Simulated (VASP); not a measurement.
Runs of VASP 6.6.1 on VN2. The structure is tetragonal, space group I4/mcm (No. 140). The conventional cell has a = 4.301 Å, b = 4.301 Å, c = 4.983 Å, α = 90.00°, β = 90.00°, γ = 90.00°. Within 2.8 Å of V (site symmetry 422) lie 8 N at 2.13 Å and 2 V at 2.49 Å. Within 1.9 Å of N (site symmetry m2m) lie 1 N at 1.40 Å. 

```csv
k mesh,smearing,gap on the mesh (eV),pressure (GPa),largest force (eV/Å)
12 × 12 × 12,gaussian 0.5 eV,none,0.6,0.37
8 × 8 × 8,gaussian 0.1 eV,none,-0.3,0.39
1 × 1 × 1,gaussian 0.1 eV,2.02,-1.6,(a)
6 × 6 × 6,gaussian 0.1 eV,none,-0.3,0.40
"6 × 6 × 6, shifted",gaussian 0.1 eV,none,(b),0.37
```

Alike in all rows: task single point; level PBE; potentials or basis VASP PAW PBE potentials, release 64 (V_sv, N); no spin polarisation; cell as given; cutoff (eV) 520.

Task: Estimate the missing entries.

Result: (a) 0.28; (b) -0.2.

Caveats: some runs use coarse meshes; the run has no spin polarisation (some runs).

A k mesh can miss the band edges.

A gap of «none» marks levels without a gap at the run's occupations.

Cost: 5 timed runs behind this (PBE single point; inputs of 6 atoms) needed 4.5 s to 1.8 min of wall time each (median 28 s), on one MPI rank of Intel Xeon 6975P-C (Granite Rapids). Launch command of the longest: `mpirun -np 1 vasp_std > vasp.out`. The hosts were shared, so the times are rough.
